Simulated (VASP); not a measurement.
# TaSi4W (Cmmm) in VASP: notebook

The runs below take TaSi4W through single point, with PBE.

Program: VASP 6.6.1. These are calculated values, not measurements. Logs are shortened: lines on timing, memory, paths and dates and some standing lists are left out, and cuts for length are marked.

### 1 The cell of the first run

It takes space group Cmmm (No. 65, orthorhombic). Conventional cell: a = 4.612 Å, b = 8.010 Å, c = 4.624 Å, α = 90.00°, β = 90.00°, γ = 90.00°. Within 3.5 Å of Ta (site symmetry mmm) lie 10 Si at 2.66 to 2.68 Å and 4 W at 3.27 Å. Within 3.5 Å of Si (site symmetry m2m) lie 9 Si at 2.65 to 3.27 Å and 3 W at 2.66 to 2.68 Å and 2 Ta at 2.66 Å. Si (site symmetry m2m) has 9 Si at 2.64 to 3.27 Å and 3 Ta at 2.66 to 2.68 Å and 2 W at 2.66 Å within 3.5 Å. Within 3.5 Å of W (site symmetry mmm) lie 10 Si at 2.66 to 2.68 Å and 4 Ta at 3.27 Å.

### 2 Single point, PBE

INCAR

```
ALGO = Normal ; EDIFF = 1E-6
ENCUT = 500 ; GGA = PE
GGA_COMPAT = False ; ISIF = 2
ISMEAR = 0 ; LASPH = True
LCHARG = False ; LREAL = False
LWAVE = False ; NBANDS = 30
NELM = 120 ; PREC = Accurate
SIGMA = 0.1
```

KPOINTS

```
k-points
0
Gamma
  4 4 4
```

POSCAR

```
TaSi4W
1.0
    2.3057976458     -4.0050517613      0.0000000000
    2.3057976458      4.0050517613      0.0000000000
    0.0000000000      0.0000000000      4.6238204981
Ta Si W
1 4 1
Direct
    0.0000000000      0.0000000000      0.0000000000
    0.1653750107      0.8346249893      0.5000000000
    0.8346249893      0.1653750107      0.5000000000
    0.6650294748      0.3349705252      0.0000000000
    0.3349705252      0.6650294748      0.0000000000
    0.5000000000      0.5000000000      0.5000000000
```

Potentials or basis: VASP PAW PBE potentials, release 64 (Ta_pv, Si, W_sv).

Run with:

```console
cat potpaw_PBE.64/Ta_pv/POTCAR potpaw_PBE.64/Si/POTCAR potpaw_PBE.64/W_sv/POTCAR > POTCAR
mpirun -np 1 vasp_std > vasp.out
```

OUTCAR:

```text
EDIFF = 1E-6
   ENCUT = 500
   GGA = PE
   ISIF = 2
   ISMEAR = 0
   LASPH = True
   LREAL = False
   NELM = 120
   PREC = Accurate

 ion  position               nearest neighbor table
   1  0.000  0.000  0.000-   4 2.66   5 2.66   4 2.66   5 2.66   2 2.66   3 2.66   2 2.66   3 2.66
                             4 2.68   5 2.68   6 3.27   6 3.27   6 3.27   6 3.27
   2  0.165  0.835  0.500-   3 2.65   6 2.66   6 2.66   1 2.66   1 2.66   3 2.67   3 2.67   6 2.68
                             5 2.68   5 2.68
   3  0.835  0.165  0.500-   2 2.65   6 2.66   6 2.66   1 2.66   1 2.66   2 2.67   2 2.67   6 2.68
                             4 2.68   4 2.68
   4  0.665  0.335  0.000-   5 2.64   1 2.66   1 2.66   6 2.66   6 2.66   5 2.68   5 2.68   3 2.68
                             3 2.68   1 2.68
   5  0.335  0.665  0.000-   4 2.64   1 2.66   1 2.66   6 2.66   6 2.66   4 2.68   4 2.68   2 2.68
                             2 2.68   1 2.68
   6  0.500  0.500  0.500-   2 2.66   3 2.66   2 2.66   3 2.66   4 2.66   5 2.66   4 2.66   5 2.66
                             2 2.68   3 2.68   1 3.27   1 3.27   1 3.27   1 3.27

  LATTYP: Found a base centered orthorhombic cell.
 ALAT       =     4.6115952916
 B/A-ratio  =     1.7369484996
 C/A-ratio  =     1.0026509712

  Lattice vectors:

 A1 = (   2.3057976458,  -4.0050517613,   0.0000000000)
 A2 = (   2.3057976458,   4.0050517613,   0.0000000000)
 A3 = (   0.0000000000,   0.0000000000,   4.6238204981)

Analysis of symmetry for initial positions (statically):
=====================================================================
 Subroutine PRICEL returns:
 Original cell was already a primitive cell.

 Routine SETGRP: Setting up the symmetry group for a
 base centered orthorhombic supercell.

 Subroutine GETGRP returns: Found  8 space group operations
 (whereof  8 operations were pure point group operations)
 out of a pool of  8 trial point group operations.

The static configuration has the point symmetry D_2h.

Analysis of symmetry for dynamics (positions and initial velocities):
=====================================================================
 Subroutine PRICEL returns:
 Original cell was already a primitive cell.

 Routine SETGRP: Setting up the symmetry group for a
 base centered orthorhombic supercell.

 Subroutine GETGRP returns: Found  8 space group operations
 (whereof  8 operations were pure point group operations)
 out of a pool of  8 trial point group operations.

The dynamic configuration has the point symmetry D_2h.

 Subroutine INISYM returns: Found  8 space group operations
 (whereof  8 operations are pure point group operations),
 and found     1 'primitive' translations

----------------------------------------------------------------------------------------

                                     Primitive cell

  volume of cell :      85.4005

  direct lattice vectors                    reciprocal lattice vectors
     2.305797646 -4.005051761  0.000000000     0.216844701 -0.124842332  0.000000000
     2.305797646  4.005051761  0.000000000     0.216844701  0.124842332  0.000000000
     0.000000000  0.000000000  4.623820498     0.000000000  0.000000000  0.216271371

  length of vectors
     4.621378841  4.621378841  4.623820498     0.250214372  0.250214372  0.216271371

  position of ions in fractional coordinates (direct lattice)
     0.000000000  0.000000000  0.000000000
     0.165375011  0.834624989  0.500000000
     0.834624989  0.165375011  0.500000000
     0.665029475  0.334970525  0.000000000
     0.334970525  0.665029475  0.000000000
     0.500000000  0.500000000  0.500000000

  ion indices of the primitive-cell ions
   primitive index   ion index
                 1           1
                 2           2
                 3           3
                 4           4
                 5           5
                 6           6

----------------------------------------------------------------------------------------

 KPOINTS: k-points

Automatic generation of k-mesh.
 Grid dimensions read from file:
 generate k-points for:    4    4    4

 Generating k-lattice:

  Cartesian coordinates                     Fractional coordinates (reciprocal lattice)
     0.054211175 -0.031210583  0.000000000     0.250000000  0.000000000  0.000000000
     0.054211175  0.031210583  0.000000000     0.000000000  0.250000000  0.000000000
     0.000000000  0.000000000  0.054067843     0.000000000  0.000000000  0.250000000

  Length of vectors
     0.062553593  0.062553593  0.054067843

  Shift w.r.t. Gamma in fractional coordinates (k-lattice)
     0.000000000  0.000000000  0.000000000

 Subroutine IBZKPT returns following result:
 ===========================================

 Found     21 irreducible k-points:

 Following reciprocal coordinates:
            Coordinates               Weight
  0.000000  0.000000  0.000000      1.000000
  0.250000  0.000000  0.000000      4.000000
  0.500000  0.000000  0.000000      2.000000
  0.250000  0.250000  0.000000      2.000000
  0.500000  0.250000  0.000000      4.000000
 -0.250000  0.250000  0.000000      2.000000
[... 13 lines left out ...]
 -0.250000  0.250000  0.500000      2.000000
  0.500000  0.500000  0.500000      1.000000
   k-points           NKPTS =     21   k-points in BZ     NKDIM =     21   number of bands    NBANDS=     30
   number of dos      NEDOS =    301   number of ions     NIONS =      6
   total plane-waves  NPLWV =  46656
   dimension x,y,z NGX =    36 NGY =   36 NGZ =   36
   dimension x,y,z NGXF=    72 NGYF=   72 NGZF=   72
   ions per type =               1   4   1
   NGX,Y,Z   is equivalent  to a cutoff of  12.95, 12.95, 12.94 a.u.
   NGXF,Y,Z  is equivalent  to a cutoff of  25.90, 25.90, 25.89 a.u.
 SYSTEM =  unknown system
   PREC   = accura    normal or accurate (medium, high low for compatibility)
   ISTART =      0    job   : 0-new  1-cont  2-samecut
   ICHARG =      2    charge: 1-file 2-atom 10-const
   ISPIN  =      1    spin polarized calculation?
   LNONCOLLINEAR =      F non collinear calculations
   LSORBIT =      F    spin-orbit coupling
   LASPH  =      T    aspherical Exc in radial PAW
   ENCUT  =  500.0 eV  36.75 Ry    6.06 a.u.   8.43  8.43  8.43*2*pi/ulx,y,z
   NELM   =    120;   NELMIN=  2; NELMDL= -5     # of ELM steps
   EDIFF  = 0.1E-05   stopping-criterion for ELM
   LREAL  =      F    real-space projection
[... 7 lines left out ...]
   TEBEG  =    0.0;   TEEND  =   0.0 temperature during run
   PSTRESS=    0.0 pullay stress
   NELECT =      41.0000    total number of electrons
   NUPDOWN=      -1.0000    fix difference up-down
   EMIN   =  10.00;   EMAX   =-10.00  energy-range for DOS
   EFERMI =   0.00;   METHOD = LEGACY
   ISMEAR =     0;   SIGMA  =   0.10  broadening in eV -4-tet -1-fermi 0-gaus
   EFERMI_NEDOS =   21; number of points for ismear=-14 and -15
   IALGO  =     38    algorithm
   IMIX   =      4    mixing-type and parameters
     AMIX     =   0.40;   BMIX     =  1.00
     AMIX_MAG =   1.60;   BMIX_MAG =  1.00
  volume/ion in A,a.u.               =      14.23        96.05
  Fermi-wavevector in a.u.,A,eV,Ry     =   1.281886  2.422413 22.357520  1.643231
  Thomas-Fermi vector in A             =   2.414230
   LORBIT       =      0    0 simple, 1 ext, 2 COOP (PROOUT), +10 PAW based schemes
   GGA     = PE    functional components
   LHFCALC =     F    Hartree Fock is set to
   AEXX    =    0.0000 exact exchange contribution
   IVDW    =     0    specifies the selected vdW correction
   LEPSILON=     F    determine dielectric tensor
   LRPA    =     F    only Hartree local field effects (RPA)
 non-spin polarized calculation
 Gauss-broadening in eV      SIGMA  =   0.10
  energy-cutoff  :      500.00
  volume of cell :       85.40
 maximum number of plane-waves:      2199
 NGX is ok and might be reduce to    36

 number of electron      41.0000008 magnetization

 Free energy of the ion-electron system (eV)
  ---------------------------------------------------
  ext. energy  EPLUGINS =         0.00000000
  ---------------------------------------------------
  free energy    TOTEN  =       -48.64843290 eV

  energy without entropy =      -48.63647256  energy(sigma->0) =      -48.64245273

 E-fermi :  10.0409     XC(G=0): -12.2156

 val. band max:        9.9576883592   @ k =   0.5000   0.2500   0.5000
 cond. band min:      10.0575032839   @ k =   0.5000   0.2500   0.0000
 fundamental gap:      0.0998149247
 Fermi energy:        10.0408665627

 k-point     1 :       0.0000    0.0000    0.0000
  band No.  band energies     occupation
      1     -63.7500      2.00000
      2     -28.0102      2.00000
      3     -28.0082      2.00000
      4     -27.9828      2.00000
      5     -23.8723      2.00000
      6     -23.8684      2.00000
[... 22 lines left out ...]
     29      14.3580      0.00000
     30      14.8408      0.00000

 k-point     2 :       0.2500    0.0000    0.0000
  band No.  band energies     occupation
      1     -63.7500      2.00000
      2     -28.0120      2.00000
      3     -28.0095      2.00000
      4     -27.9819      2.00000
      5     -23.8735      2.00000
      6     -23.8713      2.00000
[... 22 lines left out ...]
     29      15.2596      0.00000
     30      15.9198      0.00000

 k-point     3 :       0.5000    0.0000    0.0000
  band No.  band energies     occupation
      1     -63.7500      2.00000
      2     -28.0143      2.00000
      3     -28.0102      2.00000
      4     -27.9809      2.00000
      5     -23.8747      2.00000
      6     -23.8746      2.00000
[... 22 lines left out ...]
     29      15.8799      0.00000
     30      16.2035      0.00000

 k-point     4 :       0.2500    0.2500    0.0000
  band No.  band energies     occupation
      1     -63.7500      2.00000
      2     -28.0127      2.00000
      3     -28.0117      2.00000
      4     -27.9809      2.00000
      5     -23.8746      2.00000
      6     -23.8736      2.00000
[... 517 lines left out ...]
     29      14.7030      0.00000
     30      16.3189      0.00000

 k-point    20 :      -0.2500    0.2500    0.5000
  band No.  band energies     occupation
      1     -63.7500      2.00000
      2     -28.0127      2.00000
      3     -28.0073      2.00000
      4     -27.9852      2.00000
      5     -23.8833      2.00000
      6     -23.8737      2.00000
[... 22 lines left out ...]
     29      15.6908      0.00000
     30      16.2273      0.00000

 k-point    21 :       0.5000    0.5000    0.5000
  band No.  band energies     occupation
      1     -63.7499      2.00000
      2     -28.0157      2.00000
      3     -28.0080      2.00000
      4     -27.9849      2.00000
      5     -23.8827      2.00000
      6     -23.8796      2.00000
[... 22 lines left out ...]
     29      16.6102      0.00000
     30      17.5094      0.00000

------------------------ aborting loop because EDIFF is reached ----------------------------------------

  FORCE on cell =-STRESS in cart. coord.  units (eV):
  Direction    XX          YY          ZZ          XY          YZ          ZX
  --------------------------------------------------------------------------------------
  -------------------------------------------------------------------------------------
  Total       -0.1491785     -0.0473153      0.1117593      0.0000000      0.0000000      0.0000000
  in kB       -2.7987018     -0.8876711      2.0966878      0.0000000      0.0000000      0.0000000
  external PRESSURE =      -0.5298950 kB  Pullay stress =       0.0000000 kB

 VOLUME and BASIS-vectors are now :
 -----------------------------------------------------------------------------
  energy-cutoff  :      500.00
  volume of cell :       85.40
      direct lattice vectors                 reciprocal lattice vectors
     2.305797646 -4.005051761  0.000000000     0.216844701 -0.124842332  0.000000000
     2.305797646  4.005051761  0.000000000     0.216844701  0.124842332  0.000000000
     0.000000000  0.000000000  4.623820498     0.000000000  0.000000000  0.216271371

 POSITION                                       TOTAL-FORCE (eV/Angst)
 -----------------------------------------------------------------------------------
      0.00000      0.00000      0.00000        -0.000000      0.000000      0.000000
      2.30580      2.68038      2.31191         0.000000      0.002856     -0.000000
      2.30580     -2.68038      2.31191         0.000000     -0.002856      0.000000
      2.30580     -1.32190      0.00000         0.000000      0.038925      0.000000
      2.30580      1.32190      0.00000         0.000000     -0.038925      0.000000
      2.30580      0.00000      2.31191         0.000000     -0.000000      0.000000
 -----------------------------------------------------------------------------------
    total drift:                                0.000000      0.000000      0.000000

  FREE ENERGIE OF THE ION-ELECTRON SYSTEM (eV)
  ---------------------------------------------------
  free  energy   TOTEN  =       -48.6484329007 eV

  energy  without entropy=      -48.6364725602  energy(sigma->0) =      -48.64245273
```

Run time: 46 s. Hardware: 1 thread of Intel Xeon 8481C, shared host; peak memory 0.23 GiB.

What came out:

| Item | Value |
| --- | --- |
| Free energy | -48.6484 eV |
| Pressure | -0.1 GPa |
| Largest force | 0.039 eV/Å |
| Band gap on the k mesh | zero (an odd number of electrons rules out a gap without spin polarisation) |

Forces in eV/Å, atoms in the order of the input:
```
Ta   0.000  0.000  0.000
Si   0.000  0.003  0.000
Si   0.000 -0.003  0.000
Si   0.000  0.039  0.000
Si   0.000 -0.039  0.000
W    0.000  0.000  0.000
```

Levels at points of the mesh, in eV from the Fermi level:
```tsv
k point	band 17	band 18	band 19	band 20	band 21	band 22	band 23	band 24
(0.00, 0.00, 0.00)	-2.44	-2.14	-1.97	-1.16	1.46	2.82	3.07	3.45
(0.50, 0.00, 0.00)	-2.13	-2.02	-1.95	-1.57	-1.30	1.99	2.25	2.92
(0.50, 0.50, 0.00)	-1.82	-1.20	-0.36	-0.33	0.24	0.31	1.63	3.00
(0.00, 0.00, 0.50)	-2.17	-2.14	-1.87	-1.57	-1.36	3.12	3.26	3.78
(0.50, 0.00, 0.50)	-2.17	-1.86	-1.66	0.34	0.44	3.12	3.14	3.20
(0.50, 0.50, 0.50)	-1.74	-1.07	-1.00	-0.52	0.16	0.70	1.53	2.09
```

Caveat: the k points lie up to 0.39 Å⁻¹ apart, too coarse for converged energies and pressures of a metal; spin-orbit coupling is left out, which moves the levels of the heavy elements; an odd number of electrons without spin polarisation forces a metal; a magnetic or distorted state may lie lower.

### 3 Single point, PBE

INCAR

```
PREC = Accurate
ENCUT = 500
EDIFF = 1E-6
ISMEAR = 0
SIGMA = 0.2
LREAL = F
LASPH = T
NELM = 120
ALGO = Normal
ISIF = 2
LWAVE = F
LCHARG = F
GGA = PE
NBANDS = 30
GGA_COMPAT = F
```

KPOINTS

```
regular mesh
0
Gamma
  4 4 4
```

POSCAR is that of step 2.

Potentials or basis: VASP PAW PBE potentials, release 64 (Ta_pv, Si, W_sv).

Run with:

```console
cat potpaw_PBE.64/Ta_pv/POTCAR potpaw_PBE.64/Si/POTCAR potpaw_PBE.64/W_sv/POTCAR > POTCAR
mpirun -np 1 vasp_std > vasp.out
```

Wall time 52 s (1 thread of Intel Xeon 8481C, shared host); peak memory 0.23 GiB.

It converged, with:

```
Free energy            : -48.6659 eV
Pressure               : 0.0 GPa
Largest force          : 0.018 eV/Å
Band gap on the k mesh : zero (an odd number of electrons rules out a gap without spin polarisation)
```

Forces in eV/Å, atoms in the order of the input:
```
Ta   0.000  0.000  0.000
Si   0.000 -0.018  0.000
Si   0.000  0.018  0.000
Si   0.000 -0.010  0.000
Si   0.000  0.010  0.000
W    0.000  0.000  0.000
```

Levels at points of the mesh, in eV from the Fermi level:
```tsv
k point	band 18	band 19	band 20	band 21	band 22	band 23
(0.00, 0.00, 0.00)	-2.13	-1.96	-1.14	1.47	2.84	3.09
(0.50, 0.00, 0.00)	-2.01	-1.93	-1.56	-1.28	2.00	2.27
(0.50, 0.50, 0.00)	-1.18	-0.35	-0.31	0.26	0.32	1.64
(0.00, 0.00, 0.50)	-2.13	-1.86	-1.55	-1.35	3.13	3.27
(0.50, 0.00, 0.50)	-1.84	-1.65	0.36	0.45	3.14	3.16
(0.50, 0.50, 0.50)	-1.05	-0.98	-0.51	0.18	0.71	1.55
```

Caveat: the k points lie up to 0.39 Å⁻¹ apart, too coarse for converged energies and pressures of a metal; spin-orbit coupling is left out, which moves the levels of the heavy elements; an odd number of electrons without spin polarisation forces a metal; a magnetic or distorted state may lie lower.

The gap in the log of VASP goes by the Fermi energy; the results here count the filled bands.